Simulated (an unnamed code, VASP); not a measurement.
# O in VASP and in the unnamed code

```
O
1.0
     0.00000    1.64507    3.59628
     1.63445    0.00000    3.59628
     1.63445    1.64507    0.00000
O
2
Direct
  0.08085 0.08085 0.91915
  0.91915 0.91915 0.08085
```

Change from the starting cell: volume 9.670 Å^3 an atom, stretch along c over the lengths across it, relative to the relaxed cell 0.9606.

Alike in both runs: task single point; functional LDA; k mesh 22 × 22 × 22; occupations gaussian, width 0.15 eV; no spin polarisation.

|  | VASP | unnamed code |
| --- | --- | --- |
| version | VASP 6.6.1 | unnamed code |
| potentials or method | VASP PAW LDA potentials, release 64 (O) | scalar-relativistic, plane waves, PAW |
| plane-wave cutoff (eV) | 520 | 520 |
| valence electrons in the cell | 12 | 12 |

|  | VASP | unnamed code | unnamed code less VASP |
| --- | --- | --- | --- |
| gap on the k mesh at the Fermi level (eV) | none | none | - |
| pressure (GPa) | 14.7 | 7.0 | -7.72 |
| traceless stress, the component that is largest in VASP (GPa) | 35.69 | 19.91 | -15.783 |
| rms of the force components (eV/Å) | 3.010 | 1.558 | -1.4512 |

LDA's correlation is that of Perdew and Zunger in VASP and of Perdew and Wang (1992) in the unnamed code. Atom by atom the forces differ by 1.451 eV/Å (rms over components). A gap of «none» marks a metal or a gap that the smearing closes.

Noted on VASP's run: the standard files for N, O and F lose accuracy on very short bonds; spin is off for a triplet molecule.

Cost of the runs:

|  | VASP | unnamed code |
| --- | --- | --- |
| wall time | not given | 21 s |
| run on | 1 core | 1 thread |
| processor | Intel Xeon 6975P-C (Granite Rapids) | AMD EPYC 7R43 (Zen 3) |
| launch command | `mpirun -np 1 vasp_std > vasp.out` | `dft run input.yaml --threads 1 --pin off --max-ram 2048MiB --backend cpu --events-out ev --progress --plain --runs-dir out` |

Each time is that of a single run on a shared host, so it is rough. A run may also have computed things that aren't shown. The unnamed code was a development build.
